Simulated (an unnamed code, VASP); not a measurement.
# Two plane-wave programs on HfN

```
Hf N
1.0
     0.00000    2.23398    2.23398
     2.23398    0.00000    2.23398
     2.23398    2.23398    0.00000
Hf N
1 1
Direct
  0.00000 0.00000 0.00000
  0.50000 0.50000 0.50000
```

Alike in both runs: task single point; functional LDA; k mesh 18 × 18 × 18; occupations gaussian, width 0.15 eV; no spin polarisation.

```csv
,VASP,unnamed code
version,VASP 6.6.1,unnamed code
potentials or method,"VASP PAW LDA potentials, release 64 (Hf_pv, N), cutoff 520 eV","scalar-relativistic, plane waves, PAW"
valence electrons in the cell,15,31
```

|  | VASP | unnamed code | unnamed code less VASP |
| --- | --- | --- | --- |
| gap on the k mesh at the Fermi level (eV) | none | none | - |
| pressure (GPa) | -1.2 | 0.0 | +1.20 |

LDA's correlation is that of Perdew and Zunger in VASP and of Perdew and Wang (1992) in the unnamed code. A gap of «none» marks a metal or a gap that the smearing closes. VASP's potentials hold 15 valence electrons a cell and the unnamed code's 31, so a difference there can come from the potentials and not from the codes.

Neither program's run includes spin-orbit coupling.

Cost of the runs:

|  | VASP | unnamed code |
| --- | --- | --- |
| wall time | not given | 14 s |
| run on | 1 core | 1 thread |
| processor | AMD EPYC 7R43 (Zen 3) | Arm Neoverse N1 |
| launch command | `mpirun -np 1 vasp_std > vasp.out` | `dft run input.yaml --threads 1 --pin off --max-ram 2048MiB --backend cpu --events-out ev --progress --plain --runs-dir out` |

Each time is that of a single run on a shared host, so it is rough. A run may also have computed things that aren't shown. The unnamed code was a development build.
